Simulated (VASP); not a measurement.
# Li2Rh3: single point with PBE

The system is Li2Rh3.

```
Li Rh
1.0
     4.94451    0.00000    0.00000
    -2.47226    4.28207    0.00000
     0.00000    0.00000    5.97595
Li Rh
2 3
Direct
  0.33333 0.66667 0.28331
  0.33333 0.66667 0.71669
  0.83333 0.16667 0.50000
  0.83333 0.66667 0.50000
  0.33333 0.16667 0.50000
```

The cell was generated, and may not be a known phase.

* Program: VASP 6.6.1
* Task: single point
* Functional: PBE
* Potentials or basis: VASP PAW PBE potentials, release 64 (Li_sv, Rh_pv)
* Cutoff: 750 eV
* k mesh: 5 × 5 × 3
* Occupations: gaussian, width 0.2 eV
* Spin: no spin polarisation
* Dipole correction: no
* Further INCAR settings: ALGO = Normal; EDIFF = 1e-06; NBANDS = 34

| Property | Result |
| --- | --- |
| Pressure | 0.3 GPa |
| Largest force | 0.014 eV/Å |
| Band gap on the k mesh | zero (an odd number of electrons rules out a gap without spin polarisation) |

Forces on the atoms (eV/Å):
```
Li   0.000  0.000  0.014
Li   0.000  0.000 -0.014
Rh   0.000  0.000  0.000
Rh   0.000  0.000  0.000
Rh   0.000  0.000  0.000
```

Stress tensor (GPa, compression positive):
```
0.08 0.00 0.00
0.00 0.08 0.00
0.00 0.00 0.66
```

Levels at points of the mesh, in eV from the Fermi level:
```
           k point  band 24  band 25  band 26  band 27  band 28  band 29
(0.00, 0.00, 0.00)     0.23     0.51     0.51     1.43     2.64     2.96
```

It took 91 s on 1 thread of Intel Xeon 8481C, on a shared host, peak memory 0.36 GiB.
